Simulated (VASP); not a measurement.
# Sn (Fd-3m) in VASP: notebook

The runs below take Sn through vibrations by perturbation theory, with PBE.

All numbers are computed with VASP 6.6.1; they aren't measurements. Logs are shortened: lines on timing, memory, paths and dates and some standing lists are left out, and cuts for length are marked.

## 1. The cell of the first run

It takes space group Fd-3m (No. 227, cubic). Conventional cell: a = 6.659 Å, b = 6.659 Å, c = 6.659 Å, α = 90.00°, β = 90.00°, γ = 90.00°. Within 3.8 Å of Sn (site symmetry -43m) lie 4 Sn at 2.88 Å.

This isn't the form of Sn at room conditions, which is tetragonal (white tin).

## 2. Vibrations by perturbation theory, PBE

INCAR reads:

```
ALGO = Normal
EDIFF = 1E-8
ENCUT = 520
GGA = PE
IBRION = 8
ISIF = 2
ISMEAR = -1
LASPH = T
LCHARG = F
LREAL = F
LWAVE = F
NELM = 60
NSW = 1
PREC = Accurate
SIGMA = 0.15
```

KPOINTS reads:

```
k-points
0
Gamma
  12 12 12
```

POSCAR reads:

```
Sn
1.0
    0.0000000000      3.3294686076      3.3294686076
    3.3294686076      0.0000000000      3.3294686076
    3.3294686076      3.3294686076      0.0000000000
Sn
2
Direct
    0.5000000000      0.5000000000      0.5000000000
    0.7500000000      0.7500000000      0.7500000000
```

Potentials or basis: VASP PAW PBE potentials, release 64 (Sn_d).

Launch:

```bash
$ cat potpaw_PBE.64/Sn_d/POTCAR > POTCAR
$ mpirun -np 1 vasp_std > vasp.out
```

OUTCAR:

```text
EDIFF = 1E-8
   ENCUT = 520
   GGA = PE
   IBRION = 8
   ISIF = 2
   ISMEAR = -1
   LASPH = T
   LREAL = F
   NELM = 60
   NSW = 1
   PREC = Accurate

 ion  position               nearest neighbor table
   1  0.500  0.500  0.500-   2 2.88   2 2.88   2 2.88   2 2.88
   2  0.750  0.750  0.750-   1 2.88   1 2.88   1 2.88   1 2.88

  LATTYP: Found a face centered cubic cell.
 ALAT       =     6.6589372152

  Lattice vectors:

 A1 = (   0.0000000000,   3.3294686076,   3.3294686076)
 A2 = (   3.3294686076,   0.0000000000,   3.3294686076)
 A3 = (   3.3294686076,   3.3294686076,   0.0000000000)

Analysis of symmetry for initial positions (statically):
=====================================================================
 Subroutine PRICEL returns:
 Original cell was already a primitive cell.

 Routine SETGRP: Setting up the symmetry group for a
 face centered cubic supercell.

 Subroutine GETGRP returns: Found 48 space group operations
 (whereof 24 operations were pure point group operations)
 out of a pool of 48 trial point group operations.

The static configuration has the point symmetry T_d .
 The point group associated with its full space group is O_h .

Analysis of symmetry for dynamics (positions and initial velocities):
=====================================================================
 Subroutine PRICEL returns:
 Original cell was already a primitive cell.

 Routine SETGRP: Setting up the symmetry group for a
 face centered cubic supercell.

 Subroutine GETGRP returns: Found 48 space group operations
 (whereof 24 operations were pure point group operations)
 out of a pool of 48 trial point group operations.

The dynamic configuration has the point symmetry T_d .
 The point group associated with its full space group is O_h .

 Subroutine INISYM returns: Found 48 space group operations
 (whereof 24 operations are pure point group operations),
 and found     1 'primitive' translations

----------------------------------------------------------------------------------------

                                     Primitive cell

  volume of cell :      73.8167

  direct lattice vectors                    reciprocal lattice vectors
     0.000000000  3.329468608  3.329468608    -0.150174115  0.150174115  0.150174115
     3.329468608  0.000000000  3.329468608     0.150174115 -0.150174115  0.150174115
     3.329468608  3.329468608  0.000000000     0.150174115  0.150174115 -0.150174115

  length of vectors
     4.708579660  4.708579660  4.708579660     0.260109196  0.260109196  0.260109196

  position of ions in fractional coordinates (direct lattice)
     0.500000000  0.500000000  0.500000000
     0.750000000  0.750000000  0.750000000

  ion indices of the primitive-cell ions
   primitive index   ion index
                 1           1
                 2           2

----------------------------------------------------------------------------------------

 KPOINTS: k-points

Automatic generation of k-mesh.
 Grid dimensions read from file:
 generate k-points for:   12   12   12

 Generating k-lattice:

  Cartesian coordinates                     Fractional coordinates (reciprocal lattice)
    -0.012514510  0.012514510  0.012514510     0.083333333  0.000000000  0.000000000
     0.012514510 -0.012514510  0.012514510     0.000000000  0.083333333  0.000000000
     0.012514510  0.012514510 -0.012514510     0.000000000  0.000000000  0.083333333

  Length of vectors
     0.021675766  0.021675766  0.021675766

  Shift w.r.t. Gamma in fractional coordinates (k-lattice)
     0.000000000  0.000000000  0.000000000

 Subroutine IBZKPT returns following result:
 ===========================================

 Found     72 irreducible k-points:

 Following reciprocal coordinates:
            Coordinates               Weight
  0.000000  0.000000  0.000000      1.000000
  0.083333  0.000000  0.000000      8.000000
  0.166667  0.000000  0.000000      8.000000
  0.250000  0.000000  0.000000      8.000000
  0.333333  0.000000  0.000000      8.000000
  0.416667  0.000000  0.000000      8.000000
[... 16 lines left out ...]
  0.500000  0.166667  0.000000     24.000000
 -0.416667  0.166667  0.000000     24.000000
 [... further k-points ...]
   k-points           NKPTS =     72   k-points in BZ     NKDIM =     72   number of bands    NBANDS=     18
   number of dos      NEDOS =    301   number of ions     NIONS =      2
   total plane-waves  NPLWV =  46656
   dimension x,y,z NGX =    36 NGY =   36 NGZ =   36
   dimension x,y,z NGXF=    72 NGYF=   72 NGZF=   72
   ions per type =               2
   NGX,Y,Z   is equivalent  to a cutoff of  12.71, 12.71, 12.71 a.u.
   NGXF,Y,Z  is equivalent  to a cutoff of  25.42, 25.42, 25.42 a.u.
 SYSTEM =  unknown system
   PREC   = accura    normal or accurate (medium, high low for compatibility)
   ISTART =      0    job   : 0-new  1-cont  2-samecut
   ICHARG =      2    charge: 1-file 2-atom 10-const
   ISPIN  =      1    spin polarized calculation?
   LNONCOLLINEAR =      F non collinear calculations
   LSORBIT =      F    spin-orbit coupling
   LASPH  =      T    aspherical Exc in radial PAW
   ENCUT  =  520.0 eV  38.22 Ry    6.18 a.u.   8.75  8.75  8.75*2*pi/ulx,y,z
   NELM   =     60;   NELMIN=  2; NELMDL= -5     # of ELM steps
   EDIFF  = 0.1E-07   stopping-criterion for ELM
   LREAL  =      F    real-space projection
   EDIFFG = 0.1E-06   stopping-criterion for IOM
   NSW    =      1    number of steps for IOM
   IBRION =      8    ionic relax: 0-MD 1-quasi-New 2-CG
   NFREE  =      0    steps in history (QN), initial steepest desc. (CG)
   ISIF   =      2    stress and relaxation
   ISYM   =      2    0-nonsym 1-usesym 2-fastsym
   POTIM  = 0.5000    time-step for ionic-motion
   TEBEG  =    0.0;   TEEND  =   0.0 temperature during run
   PSTRESS=    0.0 pullay stress
   NELECT =      28.0000    total number of electrons
   NUPDOWN=      -1.0000    fix difference up-down
   EMIN   =  10.00;   EMAX   =-10.00  energy-range for DOS
   EFERMI =   0.00;   METHOD = LEGACY
   ISMEAR =    -1;   SIGMA  =   0.15  broadening in eV -4-tet -1-fermi 0-gaus
   EFERMI_NEDOS =   21; number of points for ismear=-14 and -15
   IALGO  =     38    algorithm
   IMIX   =      4    mixing-type and parameters
     AMIX     =   0.40;   BMIX     =  1.00
     AMIX_MAG =   1.60;   BMIX_MAG =  1.00
  volume/ion in A,a.u.               =      36.91       249.07
  Fermi-wavevector in a.u.,A,eV,Ry     =   1.185066  2.239450 19.107773  1.404382
  Thomas-Fermi vector in A             =   2.321267
   LORBIT       =      0    0 simple, 1 ext, 2 COOP (PROOUT), +10 PAW based schemes
   GGA     = PE    functional components
   LHFCALC =     F    Hartree Fock is set to
   AEXX    =    0.0000 exact exchange contribution
   IVDW    =     0    specifies the selected vdW correction
   LEPSILON=     F    determine dielectric tensor
   LRPA    =     F    only Hartree local field effects (RPA)
 non-spin polarized calculation
  energy-cutoff  :      520.00
  volume of cell :       73.82
 maximum number of plane-waves:      2012
   NGX = 17   NGY = 17   NGZ = 17

--------------------------------------- Ionic step        1  -------------------------------------------

 number of electron      28.0000009 magnetization

 Free energy of the ion-electron system (eV)
  ---------------------------------------------------
  ext. energy  EPLUGINS =         0.00000000
  ---------------------------------------------------
  free energy    TOTEN  =        -7.70054059 eV

  energy without entropy =       -7.68240480  energy(sigma->0) =       -7.69147269

 E-fermi :   4.8839     XC(G=0):  -8.5435

 val. band max:        4.8732282231   @ k =   0.3333   0.0000   0.0000
 cond. band min:       4.9412262270   @ k =   0.0000   0.0000   0.0000
 fundamental gap:      0.0679980039
 Fermi energy:         4.8838978753

 k-point     1 :       0.0000    0.0000    0.0000
  band No.  band energies     occupation
      1     -16.6944      2.00000
      2     -16.6944      2.00000
      3     -16.6944      2.00000
      4     -16.6447      2.00000
      5     -16.6447      2.00000
      6     -16.3936      2.00000
[... 10 lines left out ...]
     17       7.0021      0.00000
     18       7.0021      0.00000
[... 466 lines left out ...]
      2     -16.7304      2.00000
      3     -16.6444      2.00000
      4     -16.5823      2.00000
      5     -16.5747      2.00000
      6     -16.4689      2.00000
[... 10 lines left out ...]
     17       8.7253      0.00000
     18      10.6559      0.00000

 [... further k-points ...]

------------------------ aborting loop because EDIFF is reached ----------------------------------------

  FORCE on cell =-STRESS in cart. coord.  units (eV):
  Direction    XX          YY          ZZ          XY          YZ          ZX
  --------------------------------------------------------------------------------------
  -------------------------------------------------------------------------------------
  Total       -0.0216045     -0.0216045     -0.0216045      0.0000000     -0.0000000      0.0000000
  in kB       -0.4689214     -0.4689214     -0.4689214      0.0000000     -0.0000000      0.0000000
  external PRESSURE =      -0.4689214 kB  Pullay stress =       0.0000000 kB

 VOLUME and BASIS-vectors are now :
 -----------------------------------------------------------------------------
  energy-cutoff  :      520.00
  volume of cell :       73.82
      direct lattice vectors                 reciprocal lattice vectors
     0.000000000  3.329468608  3.329468608    -0.150174115  0.150174115  0.150174115
     3.329468608  0.000000000  3.329468608     0.150174115 -0.150174115  0.150174115
     3.329468608  3.329468608  0.000000000     0.150174115  0.150174115 -0.150174115

 POSITION                                       TOTAL-FORCE (eV/Angst)
 -----------------------------------------------------------------------------------
      3.32947      3.32947      3.32947        -0.000000     -0.000000     -0.000000
      4.99420      4.99420      4.99420         0.000000      0.000000      0.000000
 -----------------------------------------------------------------------------------
    total drift:                                0.000000      0.000000      0.000000

  FREE ENERGIE OF THE ION-ELECTRON SYSTEM (eV)
  ---------------------------------------------------
  free  energy   TOTEN  =        -7.7005405879 eV

  energy  without entropy=       -7.6824047979  energy(sigma->0) =       -7.69147269

[... ionic steps 2 to 3 ...]

--------------------------------------- Ionic step        4  -------------------------------------------

 Free energy of the ion-electron system (eV)
  ---------------------------------------------------
  ---------------------------------------------------
  free energy    TOTEN  =        -0.22060629 eV

  energy without entropy =       -0.22060629

------------------------ aborting loop because EDIFF is reached ----------------------------------------

 INTERNAL STRAIN TENSOR  FOR ION    1  DIRECTION 1   (eV/Angst):
 -----------------------------------------------------------------------------
    -0.00619  0.00000  0.00000
     0.00000  0.00411  6.90844
     0.00000  6.90844  0.00411

 INTERNAL STRAIN TENSOR FOR ION    2 for displacements in x,y,z  (eV/Angst):
          X           Y           Z          XY          YZ          ZX
  --------------------------------------------------------------------------------
  x     0.00000     0.00000     0.00000     0.00000    -6.90844     0.00000
  y     0.00000     0.00000     0.00000     0.00000     0.00000    -6.90844
  z     0.00000     0.00000     0.00000    -6.90844     0.00000     0.00000

 SECOND DERIVATIVES (NOT SYMMETRIZED)
 ------------------------------------
               1X          1Y          1Z          2X          2Y          2Z
  1X    -6.560373    0.000000    0.000000    6.560373    0.000000    0.000000
  1Y     0.000000   -6.560373    0.000000    0.000000    6.560373    0.000000
  1Z     0.000000    0.000000   -6.560373    0.000000    0.000000    6.560373
  2X     6.560373    0.000000    0.000000   -6.560373    0.000000    0.000000
  2Y     0.000000    6.560373    0.000000    0.000000   -6.560373    0.000000
  2Z     0.000000    0.000000    6.560373    0.000000    0.000000   -6.560373

 Eigenvectors and eigenvalues of the dynamical matrix
 ----------------------------------------------------

   1 f  =    5.197402 THz    32.656243 2PiTHz  173.366684 cm-1    21.494720 meV
             X         Y         Z           dx          dy          dz
      3.329469  3.329469  3.329469     0.000000   -0.707107    0.000000
      4.994203  4.994203  4.994203     0.000000    0.707107    0.000000

   2 f  =    5.197402 THz    32.656243 2PiTHz  173.366684 cm-1    21.494720 meV
             X         Y         Z           dx          dy          dz
      3.329469  3.329469  3.329469    -0.707107    0.000000    0.000000
      4.994203  4.994203  4.994203     0.707107    0.000000    0.000000
[... 11 lines left out ...]
   5 f  =    0.000000 THz     0.000000 2PiTHz    0.000000 cm-1     0.000000 meV
             X         Y         Z           dx          dy          dz
      3.329469  3.329469  3.329469     0.000000    0.707107    0.000000
      4.994203  4.994203  4.994203     0.000000    0.707107    0.000000

   6 f  =    0.000000 THz     0.000000 2PiTHz    0.000000 cm-1     0.000000 meV
             X         Y         Z           dx          dy          dz
      3.329469  3.329469  3.329469     0.000000    0.000000    0.707107
      4.994203  4.994203  4.994203     0.000000    0.000000    0.707107

--------------------------------------------------------------------------------------------------------

 ELASTIC MODULI CONTR FROM IONIC RELAXATION (kBar)
 Direction    XX          YY          ZZ          XY          YZ          ZX
 --------------------------------------------------------------------------------
 XX          -0.0000     -0.0000     -0.0000      0.0000      0.0000      0.0000
 YY          -0.0000     -0.0000     -0.0000      0.0000      0.0000      0.0000
 ZZ          -0.0000     -0.0000     -0.0000      0.0000      0.0000      0.0000
 XY           0.0000      0.0000      0.0000   -157.9020      0.0000      0.0000
 YZ           0.0000      0.0000      0.0000      0.0000   -157.9020      0.0000
 ZX           0.0000      0.0000      0.0000      0.0000      0.0000   -157.9020
 --------------------------------------------------------------------------------
```

It took 17 min on 1 thread of Intel Xeon 8259CL, shared host; peak memory 0.78 GiB.

Results:

- Highest phonon frequency at Γ: 173 cm⁻¹

Phonon frequencies in cm⁻¹ (negative: imaginary):
| q point | frequencies |
| --- | --- |
| (0.000, 0.000, 0.000) | 0 0 0 173 173 173 |

Caveat: spin-orbit coupling is left out, which moves the levels of the heavy elements.

(Continued in part 2 of 2.)
